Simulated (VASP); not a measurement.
# MnO2 (Pnma) in VASP: single point with PBE+U

Aim: the single point of MnO2 with PBE+U.

Program: VASP 6.6.1. These are calculated values, not measurements. Logs are shortened: lines on timing, memory, paths and dates and some standing lists are left out, and cuts for length are marked.

## Step 1: The cell of the first run

The structure is orthorhombic, space group Pnma (No. 62). The conventional cell has a = 9.515 Å, b = 2.864 Å, c = 4.706 Å, α = 90.00°, β = 90.00°, γ = 90.00°. Mn (site symmetry m) has 6 O at 1.87 to 2.13 Å within 2.5 Å. O (site symmetry m) has 3 Mn at 1.91 to 2.13 Å and 1 O at 2.45 Å within 2.5 Å. Within 2.5 Å of O (site symmetry m) lie 3 Mn at 1.87 to 1.93 Å and 1 O at 2.45 Å.

## Step 2: Single point, PBE+U, collinear spin, ferromagnetic start

The input, INCAR:

```
PREC = Accurate
ENCUT = 520
EDIFF = 1E-6
ISMEAR = -1
SIGMA = 0.1
LREAL = False
LASPH = True
NELM = 150
ALGO = Normal
ISIF = 2
LWAVE = False
LCHARG = True
ISPIN = 2
MAGMOM = 4.5 4.5 4.5 4.5 0 0 0 0 0 0 0 0
LORBIT = 11
LMAXMIX = 4
LDAU = True
LDAUTYPE = 2
LDAUL = 2 -1
LDAUU = 3.9 0
LDAUJ = 0 0
LDAUPRINT = 1
GGA = PE
LELF = True
LVHAR = True
NBANDS = 66
```

The input, KPOINTS:

```
Automatic mesh
0
Gamma
  2 7 4
```

The input, POSCAR:

```
MnO2
1.0
    9.5155000000      0.0000000000      0.0000000000
    0.0000000000      2.8644000000      0.0000000000
    0.0000000000      0.0000000000      4.7061000000
Mn O
4 8
Direct
    0.1416000000      0.2500000000      0.0407000000
    0.3584000000      0.7500000000      0.5407000000
    0.6416000000      0.2500000000      0.4593000000
    0.8584000000      0.7500000000      0.9593000000
    0.9577000000      0.2500000000      0.7819000000
    0.5423000000      0.7500000000      0.2819000000
    0.4577000000      0.2500000000      0.7181000000
    0.0423000000      0.7500000000      0.2181000000
    0.2791000000      0.2500000000      0.3420000000
    0.2209000000      0.7500000000      0.8420000000
    0.7791000000      0.2500000000      0.1580000000
    0.7209000000      0.7500000000      0.6580000000
```

Potentials or basis: VASP PAW PBE potentials, release 64 (Mn_pv, O).

Run with:

```console
$ cat potpaw_PBE.64/Mn_pv/POTCAR potpaw_PBE.64/O/POTCAR > POTCAR
$ mpirun -np 1 vasp_std > vasp.out
```

OUTCAR:

```text
PREC = Accurate
   ENCUT = 520
   EDIFF = 1E-6
   ISMEAR = -1
   LREAL = False
   LASPH = True
   NELM = 150
   ISIF = 2
   ISPIN = 2
   LORBIT = 11
   GGA = PE

 ion  position               nearest neighbor table
   1  0.142  0.250  0.041-  10 1.87  10 1.87   8 1.91   8 1.91   9 1.93   5 2.13   4 3.08   4 3.08

   2  0.358  0.750  0.541-   9 1.87   9 1.87   7 1.91   7 1.91  10 1.93   6 2.13   3 3.08   3 3.08

   3  0.642  0.250  0.459-  12 1.87  12 1.87   6 1.91   6 1.91  11 1.93   7 2.13   2 3.08   2 3.08

   4  0.858  0.750  0.959-  11 1.87  11 1.87   5 1.91   5 1.91  12 1.93   8 2.13   1 3.08   1 3.08

   5  0.958  0.250  0.782-   4 1.91   4 1.91   1 2.13
   6  0.542  0.750  0.282-   3 1.91   3 1.91   2 2.13
   7  0.458  0.250  0.718-   2 1.91   2 1.91   3 2.13
   8  0.042  0.750  0.218-   1 1.91   1 1.91   4 2.13
   9  0.279  0.250  0.342-   2 1.87   2 1.87   1 1.93
  10  0.221  0.750  0.842-   1 1.87   1 1.87   2 1.93
  11  0.779  0.250  0.158-   4 1.87   4 1.87   3 1.93
  12  0.721  0.750  0.658-   3 1.87   3 1.87   4 1.93

  LATTYP: Found a simple orthorhombic cell.
 ALAT       =     2.8644000000
 B/A-ratio  =     1.6429618768
 C/A-ratio  =     3.3219871526

  Lattice vectors:

 A1 = (   0.0000000000,   2.8644000000,   0.0000000000)
 A2 = (   0.0000000000,   0.0000000000,   4.7061000000)
 A3 = (   9.5155000000,   0.0000000000,   0.0000000000)

Analysis of symmetry for initial positions (statically):
=====================================================================
 Subroutine PRICEL returns:
 Original cell was already a primitive cell.

 Routine SETGRP: Setting up the symmetry group for a
 simple orthorhombic supercell.

 Subroutine GETGRP returns: Found  8 space group operations
 (whereof  2 operations were pure point group operations)
 out of a pool of  8 trial point group operations.

The static configuration has the point symmetry S_2 .
 The point group associated with its full space group is D_2h.

Analysis of symmetry for dynamics (positions and initial velocities):
=====================================================================
 Subroutine PRICEL returns:
 Original cell was already a primitive cell.

 Routine SETGRP: Setting up the symmetry group for a
 simple orthorhombic supercell.

 Subroutine GETGRP returns: Found  8 space group operations
 (whereof  2 operations were pure point group operations)
 out of a pool of  8 trial point group operations.

The dynamic configuration has the point symmetry S_2 .
 The point group associated with its full space group is D_2h.

Analysis of structural, dynamic, and magnetic symmetry:
=====================================================================
 Subroutine PRICEL returns:
 Original cell was already a primitive cell.

 Routine SETGRP: Setting up the symmetry group for a
 simple orthorhombic supercell.

 Subroutine GETGRP returns: Found  8 space group operations
 (whereof  2 operations were pure point group operations)
 out of a pool of  8 trial point group operations.

The overall configuration has the point symmetry S_2 .
 The point group associated with its full space group is D_2h.

 Subroutine INISYM returns: Found  8 space group operations
 (whereof  2 operations are pure point group operations),
 and found     1 'primitive' translations

----------------------------------------------------------------------------------------

                                     Primitive cell

  volume of cell :     128.2704

  direct lattice vectors                    reciprocal lattice vectors
     9.515500000  0.000000000  0.000000000     0.105091693  0.000000000  0.000000000
     0.000000000  2.864400000  0.000000000     0.000000000  0.349113252  0.000000000
     0.000000000  0.000000000  4.706100000     0.000000000  0.000000000  0.212490172

  length of vectors
     9.515500000  2.864400000  4.706100000     0.105091693  0.349113252  0.212490172

  position of ions in fractional coordinates (direct lattice)
     0.141600000  0.250000000  0.040700000
     0.358400000  0.750000000  0.540700000
     0.641600000  0.250000000  0.459300000
     0.858400000  0.750000000  0.959300000
     0.957700000  0.250000000  0.781900000
     0.542300000  0.750000000  0.281900000
     0.457700000  0.250000000  0.718100000
     0.042300000  0.750000000  0.218100000
     0.279100000  0.250000000  0.342000000
[... 98 lines left out ...]
   TEBEG  =    0.0;   TEEND  =   0.0 temperature during run
   PSTRESS=    0.0 pullay stress
   NELECT =     100.0000    total number of electrons
   NUPDOWN=      -1.0000    fix difference up-down
   EMIN   =  10.00;   EMAX   =-10.00  energy-range for DOS
   EFERMI =   0.00;   METHOD = LEGACY
   ISMEAR =    -1;   SIGMA  =   0.10  broadening in eV -4-tet -1-fermi 0-gaus
   EFERMI_NEDOS =   21; number of points for ismear=-14 and -15
   IALGO  =     38    algorithm
   IMIX   =      4    mixing-type and parameters
     AMIX     =   0.40;   BMIX     =  1.00
     AMIX_MAG =   1.60;   BMIX_MAG =  1.00
  volume/ion in A,a.u.               =      10.69        72.13
  Fermi-wavevector in a.u.,A,eV,Ry     =   1.506720  2.847289 30.888036  2.270207
  Thomas-Fermi vector in A             =   2.617401
   LORBIT       =     11    0 simple, 1 ext, 2 COOP (PROOUT), +10 PAW based schemes
 LDA+U is selected, type is set to LDAUTYPE =  2
   angular momentum for each species LDAUL =     2   -1
   U (eV)           for each species LDAUU =   3.9  0.0
   J (eV)           for each species LDAUJ =   0.0  0.0
   GGA     = PE    functional components
   LHFCALC =     F    Hartree Fock is set to
   AEXX    =    0.0000 exact exchange contribution
   IVDW    =     0    specifies the selected vdW correction
   LEPSILON=     F    determine dielectric tensor
   LRPA    =     F    only Hartree local field effects (RPA)
 spin polarized calculation
  energy-cutoff  :      520.00
  volume of cell :      128.27
 maximum number of plane-waves:      3486
 NGX is ok and might be reduce to    72

 number of electron     100.0000000 magnetization      18.0000000

atom =   1  type =  1  l = 2

 onsite density matrix

spin component  1
[... 116 lines left out ...]
  o =  0.0763  v =  0.0000  0.0000  0.0000  0.0000  0.0000  0.0000 -0.0000  0.2164 -0.5812  0.7845      0.0000  0.0000  0.0000  0.0000  0.0000  0.0000  0.0000  0.0000  0.0000  0.0000
  o =  0.0862  v =  0.0000  0.0000  0.0000  0.0000  0.0000  0.0000  0.0000 -0.9378  0.0996  0.3325      0.0000  0.0000  0.0000  0.0000  0.0000  0.0000  0.0000  0.0000  0.0000  0.0000
  o =  0.0880  v =  0.0000  0.0000  0.0000  0.0000  0.0000 -0.7086 -0.7056 -0.0000 -0.0000  0.0000      0.0000  0.0000  0.0000  0.0000  0.0000  0.0000  0.0000  0.0000  0.0000  0.0000
  o =  0.2576  v =  0.0000  0.0000  0.0000  0.0000  0.0000  0.0000 -0.0000  0.2714  0.8077  0.5235      0.0000  0.0000  0.0000  0.0000  0.0000  0.0000  0.0000  0.0000  0.0000  0.0000
  o =  0.3357  v =  0.0000  0.0000  0.0000  0.0000  0.0000  0.7056 -0.7086 -0.0000 -0.0000  0.0000      0.0000  0.0000  0.0000  0.0000  0.0000  0.0000  0.0000  0.0000  0.0000  0.0000
  o =  0.5424  v = -0.7082  0.7060  0.0000  0.0000 -0.0000  0.0000  0.0000  0.0000  0.0000  0.0000      0.0000  0.0000  0.0000  0.0000  0.0000  0.0000  0.0000  0.0000  0.0000  0.0000
  o =  0.5784  v =  0.0000 -0.0000  0.2484  0.8365  0.4884  0.0000  0.0000  0.0000  0.0000  0.0000      0.0000  0.0000  0.0000  0.0000  0.0000  0.0000  0.0000  0.0000  0.0000  0.0000
  o =  0.9575  v =  0.0000  0.0000 -0.4884  0.5436 -0.6826  0.0000  0.0000  0.0000  0.0000  0.0000      0.0000  0.0000  0.0000  0.0000  0.0000  0.0000  0.0000  0.0000  0.0000  0.0000
  o =  0.9597  v = -0.7060 -0.7082 -0.0000 -0.0000  0.0000  0.0000  0.0000  0.0000  0.0000  0.0000      0.0000  0.0000  0.0000  0.0000  0.0000  0.0000  0.0000  0.0000  0.0000  0.0000
  o =  0.9652  v =  0.0000 -0.0000  0.8365  0.0689 -0.5436  0.0000  0.0000  0.0000  0.0000  0.0000      0.0000  0.0000  0.0000  0.0000  0.0000  0.0000  0.0000  0.0000  0.0000  0.0000

 number of electron      99.9999981 magnetization      12.0003591

 Free energy of the ion-electron system (eV)
  ---------------------------------------------------
  ext. energy  EPLUGINS =         0.00000000
  ---------------------------------------------------
  free energy    TOTEN  =       -84.48524389 eV

  energy without entropy =      -84.47905992  energy(sigma->0) =      -84.48215191

 E-fermi :   3.5660     XC(G=0): -11.0272

 val. band max:        3.1680826831   @ k =   0.0000   0.0000   0.0000
 cond. band min:       3.8984491351   @ k =   0.0000   0.0000   0.2500
 fundamental gap:      0.7303664520
 Fermi energy:         3.5659616582

 spin component 1

 k-point     1 :       0.0000    0.0000    0.0000
  band No.  band energies     occupation
      1     -47.3236      1.00000
      2     -47.3155      1.00000
      3     -47.2964      1.00000
      4     -47.2930      1.00000
      5     -47.2913      1.00000
      6     -47.2903      1.00000
[... 1549 lines left out ...]
     61       5.7944      0.00000
     62       5.7944      0.00000
 Fermi energy:         3.5659616582

 spin component 2

 k-point     1 :       0.0000    0.0000    0.0000
  band No.  band energies     occupation
      1     -43.8448      1.00000
      2     -43.8404      1.00000
      3     -43.8375      1.00000
      4     -43.8331      1.00000
      5     -43.7611      1.00000
      6     -43.7517      1.00000
[... 1549 lines left out ...]
     61       7.9236      0.00000
     62       7.9236      0.00000
 [bands above 62 left out]

------------------------ aborting loop because EDIFF is reached ----------------------------------------

  FORCE on cell =-STRESS in cart. coord.  units (eV):
  Direction    XX          YY          ZZ          XY          YZ          ZX
  --------------------------------------------------------------------------------------
  -------------------------------------------------------------------------------------
  Total       -2.4555689      7.5347704      0.2100654      0.0000000     -0.0000000      0.0000000
  in kB      -30.6715889     94.1139872      2.6238475      0.0000000     -0.0000000      0.0000000
  external PRESSURE =      22.0220819 kB  Pullay stress =       0.0000000 kB

 VOLUME and BASIS-vectors are now :
 -----------------------------------------------------------------------------
  energy-cutoff  :      520.00
  volume of cell :      128.27
      direct lattice vectors                 reciprocal lattice vectors
     9.515500000  0.000000000  0.000000000     0.105091693  0.000000000  0.000000000
     0.000000000  2.864400000  0.000000000     0.000000000  0.349113252  0.000000000
     0.000000000  0.000000000  4.706100000     0.000000000  0.000000000  0.212490172

 POSITION                                       TOTAL-FORCE (eV/Angst)
 -----------------------------------------------------------------------------------
      1.34739      0.71610      0.19154        -1.427509     -0.000000      0.139184
      3.41036      2.14830      2.54459         1.427509      0.000000      0.139184
      6.10514      0.71610      2.16151        -1.427509      0.000000     -0.139184
      8.16811      2.14830      4.51456         1.427509     -0.000000     -0.139184
      9.11299      0.71610      3.67970         0.909118      0.000000      0.401905
      5.16026      2.14830      1.32665        -0.909118      0.000000      0.401905
      4.35524      0.71610      3.37945         0.909118     -0.000000     -0.401905
      0.40251      2.14830      1.02640        -0.909118     -0.000000     -0.401905
      2.65578      0.71610      1.60949        -0.506634     -0.000000     -0.733517
      2.10197      2.14830      3.96254         0.506634     -0.000000     -0.733517
      7.41353      0.71610      0.74356        -0.506634     -0.000000      0.733517
      6.85972      2.14830      3.09661         0.506634     -0.000000      0.733517
 -----------------------------------------------------------------------------------
    total drift:                                0.000000      0.000000      0.000000

  FREE ENERGIE OF THE ION-ELECTRON SYSTEM (eV)
  ---------------------------------------------------
  free  energy   TOTEN  =       -84.4852438941 eV

  energy  without entropy=      -84.4790599220  energy(sigma->0) =      -84.48215191

 total charge

# of ion       s       p       d       tot
------------------------------------------
    1        0.341   6.437   4.816  11.595
    2        0.341   6.437   4.816  11.595
    3        0.341   6.437   4.816  11.595
    4        0.341   6.437   4.816  11.595
    5        1.587   3.366   0.000   4.953
    6        1.587   3.366   0.000   4.953
    7        1.587   3.366   0.000   4.953
    8        1.587   3.366   0.000   4.953
    9        1.566   3.484   0.000   5.051
   10        1.566   3.484   0.000   5.051
   11        1.566   3.484   0.000   5.051
   12        1.566   3.484   0.000   5.051
--------------------------------------------------
tot         13.979  53.150  19.265  86.393

 magnetization (x)

# of ion       s       p       d       tot
------------------------------------------
    1        0.025   0.037   3.157   3.219
    2        0.025   0.037   3.157   3.219
    3        0.025   0.037   3.157   3.219
    4        0.025   0.037   3.157   3.219
    5        0.001  -0.211   0.000  -0.210
    6        0.001  -0.211   0.000  -0.210
    7        0.001  -0.211   0.000  -0.210
    8        0.001  -0.211   0.000  -0.210
    9       -0.001  -0.040   0.000  -0.041
   10       -0.001  -0.040   0.000  -0.041
   11       -0.001  -0.040   0.000  -0.041
   12       -0.001  -0.040   0.000  -0.041
--------------------------------------------------
tot          0.102  -0.854  12.627  11.875
```

Run time: 6 min. Hardware: 1 thread of Intel Xeon Platinum 8559C (Emerald Rapids), shared host; peak memory 0.45 GiB.

What came out:

```yaml
Free_energy: -84.4852 eV
Pressure: 2.2 GPa
Largest_force: 1.434 eV/Å
Band_gap_on_the_k_mesh: 0.73 eV (least direct gap 0.76 eV)
Net_moment: 12.00 μB per cell
Site_moments: Mn +3.22; O -0.21, -0.04 (each value once) μB
Valence_electrons_inside_the_program's_atomic_spheres: Mn 11.60; O 4.95, 5.05 (each value once)
```

Forces on the atoms (eV/Å):
```
Mn  -1.428  0.000  0.139
Mn   1.428  0.000  0.139
Mn  -1.428  0.000 -0.139
Mn   1.428  0.000 -0.139
O    0.909  0.000  0.402
O   -0.909  0.000  0.402
O    0.909  0.000 -0.402
O   -0.909  0.000 -0.402
O   -0.507  0.000 -0.734
O    0.507  0.000 -0.734
O   -0.507  0.000  0.734
O    0.507  0.000  0.734
```

Stress tensor (GPa, compression positive):
```
-3.07  0.00  0.00
 0.00  9.41  0.00
 0.00  0.00  0.26
```

Levels at points of the mesh, in eV from the valence-band top:
Spin up:
```csv
k point,band 53,band 54,band 55,band 56,band 57,band 58,band 59,band 60
"(0.00, 0.00, 0.00)",-0.52,-0.25,-0.22,0.00,0.76,1.16,2.16,2.79
"(0.50, 0.00, 0.00)",-0.43,-0.43,-0.36,-0.36,1.05,1.05,2.50,2.50
"(0.00, 0.00, 0.50)",-0.83,-0.83,-0.11,-0.11,1.17,1.17,1.99,1.99
"(0.50, 0.00, 0.50)",-0.40,-0.40,-0.31,-0.31,1.23,1.23,1.91,1.91
```
Spin down:
| k point | band 41 | band 42 | band 43 | band 44 | band 45 | band 46 | band 47 | band 48 |
| --- | --- | --- | --- | --- | --- | --- | --- | --- |
| (0.00, 0.00, 0.00) | -1.07 | -0.73 | -0.47 | -0.42 | 2.58 | 2.62 | 2.77 | 2.97 |
| (0.50, 0.00, 0.00) | -0.82 | -0.82 | -0.72 | -0.72 | 2.63 | 2.63 | 2.97 | 2.97 |
| (0.00, 0.00, 0.50) | -1.32 | -1.32 | -1.04 | -1.04 | 2.60 | 2.60 | 2.72 | 2.72 |
| (0.50, 0.00, 0.50) | -1.40 | -1.40 | -0.75 | -0.75 | 2.59 | 2.59 | 2.70 | 2.70 |

Eigenvalues of the final occupation matrices:
| site | spin | trace | eigenvalues |
| --- | --- | --- | --- |
| site 1 d | 1 | 4.00 | 0.54 0.58 0.96 0.96 0.97 |
| site 1 d | 2 | 0.84 | 0.08 0.09 0.09 0.26 0.34 |
| site 2 d | 1 | 4.00 | 0.54 0.58 0.96 0.96 0.97 |
| site 2 d | 2 | 0.84 | 0.08 0.09 0.09 0.26 0.34 |
| site 3 d | 1 | 4.00 | 0.54 0.58 0.96 0.96 0.97 |
| site 3 d | 2 | 0.84 | 0.08 0.09 0.09 0.26 0.34 |
| site 4 d | 1 | 4.00 | 0.54 0.58 0.96 0.96 0.97 |
| site 4 d | 2 | 0.84 | 0.08 0.09 0.09 0.26 0.34 |

Caveat: the stress differs along the axes, from -3 to 9 GPa; the run started ferromagnetic, and an antiferromagnetic order may lie lower in energy; forces of over 1 eV/Å act on the atoms, so gaps and moduli don't describe the material at rest. The state reached can hang on the start; a lower one may exist.
